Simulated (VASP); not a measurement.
# MgPb2N2 (P-3m1) in VASP: notebook

The runs below take MgPb2N2 through single point, with PBE+D3(BJ).

Everything below comes from runs of VASP 6.6.1. Logs are shortened: lines on timing, memory, paths and dates and some standing lists are left out, and cuts for length are marked.

## Step 1: The cell of the first run

It takes space group P-3m1 (No. 164, trigonal). The conventional cell has a = 3.358 Å, b = 3.358 Å, c = 8.798 Å, α = 90.00°, β = 90.00°, γ = 120.00°. Within 3.1 Å of Mg (site symmetry -3m) lie 6 N at 2.31 Å. Within 3.1 Å of Pb (site symmetry 3m) lie 3 N at 2.37 Å. Within 3.2 Å of N (site symmetry 3m) lie 3 Mg at 2.31 Å and 3 Pb at 2.37 Å and 3 N at 3.18 Å.

## Step 2: Single point, PBE+D3(BJ)

INCAR

```
PREC = Accurate
ENCUT = 600
EDIFF = 1E-6
ISMEAR = 0
SIGMA = 0.01
LREAL = False
LASPH = True
NELM = 120
ALGO = Normal
ISIF = 2
LWAVE = False
LCHARG = False
GGA = PE
IVDW = 12
NBANDS = 28
GGA_COMPAT = False
```

KPOINTS

```
regular mesh
0
Gamma
  6 6 2
```

POSCAR

```
MgPb2N2
1.0
    3.3584917648      0.0000000000      0.0000000000
   -1.6792458824      2.9085397144      0.0000000000
    0.0000000000      0.0000000000      8.7983939745
Mg Pb N
1 2 2
Direct
    0.0000000000      0.0000000000      0.0000000000
    0.6666666667      0.3333333333      0.2981190666
    0.3333333333      0.6666666667      0.7018809334
    0.6666666667      0.3333333333      0.8566228171
    0.3333333333      0.6666666667      0.1433771829
```

Potentials or basis: VASP PAW PBE potentials, release 64 (Mg, Pb_d, N).

Run with:

```bash
> cat potpaw_PBE.64/Mg/POTCAR potpaw_PBE.64/Pb_d/POTCAR potpaw_PBE.64/N/POTCAR > POTCAR
> mpirun -np 1 vasp_std > vasp.out
```

OUTCAR:

```text
PREC = Accurate
   ENCUT = 600
   EDIFF = 1E-6
   ISMEAR = 0
   LREAL = False
   LASPH = True
   NELM = 120
   ISIF = 2
   GGA = PE
   IVDW = 12
 IVDW          = 12

 ion  position               nearest neighbor table
   1  0.000  0.000  0.000-   4 2.31   5 2.31   4 2.31   5 2.31   4 2.31   5 2.31   2 3.26   3 3.26
                             3 3.26   2 3.26   2 3.26   3 3.26
   2  0.667  0.333  0.298-   5 2.37   5 2.37   5 2.37   1 3.26   1 3.26   1 3.26   3 4.05   3 4.05
                             3 4.05
   3  0.333  0.667  0.702-   4 2.37   4 2.37   4 2.37   1 3.26   1 3.26   1 3.26   2 4.05   2 4.05
                             2 4.05
   4  0.667  0.333  0.857-   1 2.31   1 2.31   1 2.31   3 2.37   3 2.37   3 2.37
   5  0.333  0.667  0.143-   1 2.31   1 2.31   1 2.31   2 2.37   2 2.37   2 2.37

  LATTYP: Found a hexagonal cell.
 ALAT       =     3.3584917648
 C/A-ratio  =     2.6197455854

  Lattice vectors:

 A1 = (   3.3584917648,   0.0000000000,   0.0000000000)
 A2 = (  -1.6792458824,   2.9085397144,   0.0000000000)
 A3 = (   0.0000000000,   0.0000000000,   8.7983939745)

Analysis of symmetry for initial positions (statically):
=====================================================================
 Subroutine PRICEL returns:
 Original cell was already a primitive cell.

 Routine SETGRP: Setting up the symmetry group for a
 hexagonal supercell.

 Subroutine GETGRP returns: Found 12 space group operations
 (whereof 12 operations were pure point group operations)
 out of a pool of 24 trial point group operations.

The static configuration has the point symmetry D_3d.

Analysis of symmetry for dynamics (positions and initial velocities):
=====================================================================
 Subroutine PRICEL returns:
 Original cell was already a primitive cell.

 Routine SETGRP: Setting up the symmetry group for a
 hexagonal supercell.

 Subroutine GETGRP returns: Found 12 space group operations
 (whereof 12 operations were pure point group operations)
 out of a pool of 24 trial point group operations.

The dynamic configuration has the point symmetry D_3d.

 Subroutine INISYM returns: Found 12 space group operations
 (whereof 12 operations are pure point group operations),
 and found     1 'primitive' translations

----------------------------------------------------------------------------------------

                                     Primitive cell

  volume of cell :      85.9454

  direct lattice vectors                    reciprocal lattice vectors
     3.358491765  0.000000000  0.000000000     0.297752703  0.171907572  0.000000000
    -1.679245882  2.908539714  0.000000000     0.000000000  0.343815144  0.000000000
     0.000000000  0.000000000  8.798393974     0.000000000  0.000000000  0.113657106

  length of vectors
     3.358491765  3.358492222  8.798393974     0.343815191  0.343815144  0.113657106

  position of ions in fractional coordinates (direct lattice)
     0.000000000  0.000000000  0.000000000
     0.666666667  0.333333333  0.298119067
     0.333333333  0.666666667  0.701880933
     0.666666667  0.333333333  0.856622817
     0.333333333  0.666666667  0.143377183

  ion indices of the primitive-cell ions
   primitive index   ion index
                 1           1
                 2           2
                 3           3
                 4           4
                 5           5

----------------------------------------------------------------------------------------

 KPOINTS: regular mesh

Automatic generation of k-mesh.
 Grid dimensions read from file:
 generate k-points for:    6    6    2

 Generating k-lattice:

  Cartesian coordinates                     Fractional coordinates (reciprocal lattice)
     0.049625450  0.028651262  0.000000000     0.166666667  0.000000000  0.000000000
     0.000000000  0.057302524  0.000000000     0.000000000  0.166666667  0.000000000
     0.000000000  0.000000000  0.056828553     0.000000000  0.000000000  0.500000000

  Length of vectors
     0.057302532  0.057302524  0.056828553

  Shift w.r.t. Gamma in fractional coordinates (k-lattice)
     0.000000000  0.000000000  0.000000000

 Subroutine IBZKPT returns following result:
 ===========================================

 Found     14 irreducible k-points:

 Following reciprocal coordinates:
            Coordinates               Weight
  0.000000  0.000000  0.000000      1.000000
  0.166667 -0.000000  0.000000      6.000000
  0.333333  0.000000  0.000000      6.000000
  0.500000  0.000000  0.000000      3.000000
  0.166667  0.166667  0.000000      6.000000
  0.333333  0.166667  0.000000     12.000000
  0.333333  0.333333  0.000000      2.000000
  0.000000  0.000000  0.500000      1.000000
  0.166667 -0.000000  0.500000      6.000000
  0.333333  0.000000  0.500000      6.000000
  0.500000  0.000000  0.500000      3.000000
  0.166667  0.166667  0.500000      6.000000
  0.333333  0.166667  0.500000     12.000000
  0.333333  0.333333  0.500000      2.000000
   k-points           NKPTS =     14   k-points in BZ     NKDIM =     14   number of bands    NBANDS=     28
   number of dos      NEDOS =    301   number of ions     NIONS =      5
   total plane-waves  NPLWV =  54880
   dimension x,y,z NGX =    28 NGY =   28 NGZ =   70
   dimension x,y,z NGXF=    56 NGYF=   56 NGZF=  140
   ions per type =               1   2   2
   NGX,Y,Z   is equivalent  to a cutoff of  13.86, 13.86, 13.23 a.u.
   NGXF,Y,Z  is equivalent  to a cutoff of  27.72, 27.72, 26.45 a.u.
 SYSTEM =  unknown system
   PREC   = accura    normal or accurate (medium, high low for compatibility)
   ISTART =      0    job   : 0-new  1-cont  2-samecut
   ICHARG =      2    charge: 1-file 2-atom 10-const
   ISPIN  =      1    spin polarized calculation?
   LNONCOLLINEAR =      F non collinear calculations
   LSORBIT =      F    spin-orbit coupling
   LASPH  =      T    aspherical Exc in radial PAW
   ENCUT  =  600.0 eV  44.10 Ry    6.64 a.u.   6.71  6.71 17.57*2*pi/ulx,y,z
   NELM   =    120;   NELMIN=  2; NELMDL= -5     # of ELM steps
   EDIFF  = 0.1E-05   stopping-criterion for ELM
   LREAL  =      F    real-space projection
   EDIFFG = 0.1E-04   stopping-criterion for IOM
   NSW    =      0    number of steps for IOM
   IBRION =     -1    ionic relax: 0-MD 1-quasi-New 2-CG
   NFREE  =      0    steps in history (QN), initial steepest desc. (CG)
   ISIF   =      2    stress and relaxation
   ISYM   =      2    0-nonsym 1-usesym 2-fastsym
   POTIM  = 0.5000    time-step for ionic-motion
   TEBEG  =    0.0;   TEEND  =   0.0 temperature during run
   PSTRESS=    0.0 pullay stress
   NELECT =      40.0000    total number of electrons
   NUPDOWN=      -1.0000    fix difference up-down
   EMIN   =  10.00;   EMAX   =-10.00  energy-range for DOS
   EFERMI =   0.00;   METHOD = LEGACY
   ISMEAR =     0;   SIGMA  =   0.01  broadening in eV -4-tet -1-fermi 0-gaus
   EFERMI_NEDOS =   21; number of points for ismear=-14 and -15
   IALGO  =     38    algorithm
   IMIX   =      4    mixing-type and parameters
     AMIX     =   0.40;   BMIX     =  1.00
     AMIX_MAG =   1.60;   BMIX_MAG =  1.00
  volume/ion in A,a.u.               =      17.19       116.00
  Fermi-wavevector in a.u.,A,eV,Ry     =   1.268685  2.397468 21.899428  1.609563
  Thomas-Fermi vector in A             =   2.401767
   LORBIT       =      0    0 simple, 1 ext, 2 COOP (PROOUT), +10 PAW based schemes
   GGA     = PE    functional components
   LHFCALC =     F    Hartree Fock is set to
   AEXX    =    0.0000 exact exchange contribution
   IVDW    =    12    specifies the selected vdW correction
   LEPSILON=     F    determine dielectric tensor
   LRPA    =     F    only Hartree local field effects (RPA)
 non-spin polarized calculation
 Gauss-broadening in eV      SIGMA  =   0.01
  energy-cutoff  :      600.00
  volume of cell :       85.95
 maximum number of plane-waves:      2904
 NGX is ok and might be reduce to    28

 number of electron      40.0000000 magnetization

 Free energy of the ion-electron system (eV)
  ---------------------------------------------------
  ext. energy  EPLUGINS =         0.00000000
  ---------------------------------------------------
  free energy    TOTEN  =       -24.99001118 eV

  energy without entropy =      -24.99001118  energy(sigma->0) =      -24.99001118

 E-fermi :   6.6871     XC(G=0): -10.4894

 val. band max:        6.5808585833   @ k =   0.0000   0.0000   0.0000
 cond. band min:       7.1146010281   @ k =   0.5000   0.0000   0.5000
 fundamental gap:      0.5337424449
 Fermi energy:         6.6870954841

 k-point     1 :       0.0000    0.0000    0.0000
  band No.  band energies     occupation
      1     -10.2126      2.00000
      2     -10.2126      2.00000
      3     -10.2100      2.00000
      4     -10.2100      2.00000
      5     -10.1970      2.00000
      6     -10.1911      2.00000
[... 20 lines left out ...]
     27      14.4141      0.00000
     28      16.2392      0.00000

 k-point     2 :       0.1667   -0.0000    0.0000
  band No.  band energies     occupation
      1     -10.3085      2.00000
      2     -10.2991      2.00000
      3     -10.1220      2.00000
      4     -10.1194      2.00000
      5     -10.1168      2.00000
      6     -10.1015      2.00000
[... 20 lines left out ...]
     27      14.5818      0.00000
     28      15.8481      0.00000

 k-point     3 :       0.3333    0.0000    0.0000
  band No.  band energies     occupation
      1     -10.4969      2.00000
      2     -10.4830      2.00000
      3     -10.1894      2.00000
      4     -10.1697      2.00000
      5      -9.9738      2.00000
      6      -9.9599      2.00000
[... 306 lines left out ...]
      3     -10.1802      2.00000
      4     -10.1633      2.00000
      5     -10.0307      2.00000
      6     -10.0063      2.00000
[... 20 lines left out ...]
     27      13.7184      0.00000
     28      14.8933      0.00000

 k-point    14 :       0.3333    0.3333    0.5000
  band No.  band energies     occupation
      1     -10.4646      2.00000
      2     -10.4646      2.00000
      3     -10.0983      2.00000
      4     -10.0694      2.00000
      5     -10.0398      2.00000
      6     -10.0358      2.00000
[... 20 lines left out ...]
     27      14.2968      0.00000
     28      14.5226      0.00000

------------------------ aborting loop because EDIFF is reached ----------------------------------------

 Edisp (eV)   -1.58876

 E8    (eV) :    -0.7102

  FORCE on cell =-STRESS in cart. coord.  units (eV):
  Direction    XX          YY          ZZ          XY          YZ          ZX
  --------------------------------------------------------------------------------------
  -------------------------------------------------------------------------------------
  Total      -0.20491    -0.20491    -0.10942     0.00000     0.00000     0.00000
  in kB      -3.81990    -3.81990    -2.03977     0.00000     0.00000     0.00000
  external pressure =       -3.23 kB  Pullay stress =        0.00 kB

 VOLUME and BASIS-vectors are now :
 -----------------------------------------------------------------------------
  energy-cutoff  :      600.00
  volume of cell :       85.95
      direct lattice vectors                 reciprocal lattice vectors
     3.358491765  0.000000000  0.000000000     0.297752703  0.171907572  0.000000000
    -1.679245882  2.908539714  0.000000000     0.000000000  0.343815144  0.000000000
     0.000000000  0.000000000  8.798393974     0.000000000  0.000000000  0.113657106

 POSITION                                       TOTAL-FORCE (eV/Angst)
 -----------------------------------------------------------------------------------
      0.00000      0.00000      0.00000        -0.000000     -0.000000      0.000000
      1.67925      0.96951      2.62297        -0.000000      0.000000      0.080242
     -0.00000      1.93903      6.17542         0.000000     -0.000000     -0.080242
      1.67925      0.96951      7.53691         0.000000      0.000000      0.087360
     -0.00000      1.93903      1.26149        -0.000000     -0.000000     -0.087360
 -----------------------------------------------------------------------------------
    total drift:                               -0.000000      0.000000      0.000000

  FREE ENERGIE OF THE ION-ELECTRON SYSTEM (eV)
  ---------------------------------------------------
  free  energy   TOTEN  =       -26.5787760713 eV

  energy  without entropy=      -26.5787760713  energy(sigma->0) =      -26.57877607
```

It took 34 s on 1 thread of Intel Xeon 8481C, shared host; peak memory 0.25 GiB.

What came out:

```
Free energy                : -26.5788 eV
Pressure                   : -0.3 GPa
Largest force              : 0.087 eV/Å
Band gap on the k mesh     : 0.53 eV (least direct gap 0.61 eV)
Dispersion energy per atom : -0.318 eV
```

Forces on the atoms (eV/Å):
```
Mg   0.000  0.000  0.000
Pb   0.000  0.000  0.080
Pb   0.000  0.000 -0.080
N    0.000  0.000  0.087
N    0.000  0.000 -0.087
```

Caveat: three body term missing; spin-orbit coupling is left out, which moves the levels of the heavy elements.

## Step 3: Single point, PBE+D3(BJ)

This run uses another cell than the first one, of 17.67 Å³/atom.

INCAR

```
SYSTEM = MgPb2N2
PREC = Accurate ; ENCUT = 600
EDIFF = 1E-6 ; ISMEAR = 0
SIGMA = 0.01 ; LREAL = .False.
LASPH = .True. ; NELM = 120
ALGO = Normal ; ISIF = 2
LWAVE = .False. ; LCHARG = .False.
GGA = PE ; IVDW = 12
NBANDS = 28 ; GGA_COMPAT = .False.
```

KPOINTS

```
Automatic mesh
0
Gamma
  6 6 2
  0 0 0
```

POSCAR

```
MgPb2N2
1.0
    3.3502551594      0.0000000000      0.0000000000
   -1.6751275797      2.9014066036      0.0000000000
    0.0000000000      0.0000000000      9.0911079806
Mg Pb N
1 2 2
Direct
    0.0000000000      0.0000000000      0.0000000000
    0.6666666667      0.3333333333      0.2909274132
    0.3333333333      0.6666666667      0.7090725868
    0.6666666667      0.3333333333      0.8613596402
    0.3333333333      0.6666666667      0.1386403598
```

Potentials or basis: VASP PAW PBE potentials, release 64 (Mg, Pb_d, N).

Run with:

```bash
> cat potpaw_PBE.64/Mg/POTCAR potpaw_PBE.64/Pb_d/POTCAR potpaw_PBE.64/N/POTCAR > POTCAR
> mpirun -np 1 vasp_std > vasp.out
```

Run time: 61 s. Hardware: 1 thread of Intel Xeon 8481C, shared host; peak memory 0.26 GiB.

Results (log left out):

| Quantity | Value |
| --- | --- |
| Free energy | -26.5605 eV |
| Pressure | -1.0 GPa |
| Largest force | 0.103 eV/Å |
| Band gap on the k mesh | 0.67 eV (least direct gap 0.77 eV) |
| Dispersion energy per atom | -0.311 eV |

Forces in eV/Å, atoms in the order of the input:
```
Mg   0.000  0.000  0.000
Pb   0.000  0.000 -0.086
Pb   0.000  0.000  0.086
N    0.000  0.000 -0.103
N    0.000  0.000  0.103
```

Stress tensor (GPa, compression positive):
```
-0.48  0.00  0.00
 0.00 -0.48  0.00
 0.00  0.00 -2.05
```

Levels at points of the mesh, in eV from the valence-band top:
```tsv
k point	band 18	band 19	band 20	band 21	band 22	band 23
(0.00, 0.00, 0.00)	-0.59	-0.59	0.00	0.77	3.02	7.48
(0.50, 0.00, 0.00)	-2.00	-1.53	-1.30	0.91	1.48	4.13
(0.00, 0.00, 0.50)	-0.93	-0.60	-0.60	1.87	2.79	7.33
(0.50, 0.00, 0.50)	-1.99	-1.55	-1.39	0.67	2.08	3.53
```

Caveat: three body term missing; spin-orbit coupling is left out, which moves the levels of the heavy elements. A k mesh can miss the band edges.

[end of part 1 of 2]
